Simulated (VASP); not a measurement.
Here is a VASP 6.6.1 calculation.

Contents of INCAR:

```
ALGO     = Normal         # electronic algorithm
EDIFF    = 1E-6           # SCF threshold, eV
ENCUT    = 500            # plane-wave cutoff, eV
GGA      = PE             # functional
GGA_COMPAT= F            
ISIF     = 2              # what is computed and relaxed
ISMEAR   = 0              # smearing method
LASPH    = T              # aspherical terms in the spheres
LCHARG   = F              # write CHGCAR
LMAXMIX  = 6              # l up to which the mixer works
LREAL    = F              # projectors in reciprocal space
LWAVE    = F              # write WAVECAR
NBANDS   = 53             # bands
NELM     = 200            # most SCF steps
PREC     = Accurate       # precision mode
SIGMA    = 0.2            # smearing width, eV
```

The input KPOINTS:

```
k-points
0
Gamma
  4 4 4
```

The input POSCAR:

```
Tb4S
1.0
    3.2999513121     -3.2999513121     -3.2999513121
   -3.2999513121     -3.2999513121      3.2999513121
   -6.5999026242      0.0000000000     -6.5999026242
Tb S
8 2
Direct
    0.0000000000      0.5000000000      0.0000000000
    0.5000000000      0.0000000000      0.5000000000
    0.5000000000      1.0000000000      0.0000000000
    0.0000000000      0.5000000000      0.5000000000
    0.2500000000      0.2500000000      0.7500000000
    0.7500000000      0.7500000000      0.2500000000
    0.7500000000      0.7500000000      0.7500000000
    0.2500000000      0.2500000000      0.2500000000
    0.5000000000      0.5000000000      0.5000000000
    0.0000000000      0.0000000000      0.0000000000
```

Potentials or basis: VASP PAW PBE potentials, release 64 (Tb_3, S), 4f in core.

Launch:

```bash
$ cat potpaw_PBE.64/Tb_3/POTCAR potpaw_PBE.64/S/POTCAR > POTCAR
$ mpirun -np 1 vasp_std > vasp.out
```

(1) What does it give for the pressure?

(2) Estimate the band gap on the k mesh.

Answers

(1) 0.2 GPa.

(2) zero (bands 42 and 43 overlap by 0.63 eV).

Caveat: spin-orbit coupling is left out, which moves the levels of the heavy elements; the 4f electrons are frozen in the core, so they carry no moment and show no levels; the run has no spin polarisation.

Run time: the PBE single point behind this (10 atoms in its input) took 2 min of wall time on one MPI rank of Intel Xeon 6975P-C (Granite Rapids). The host was shared, so the time is rough.
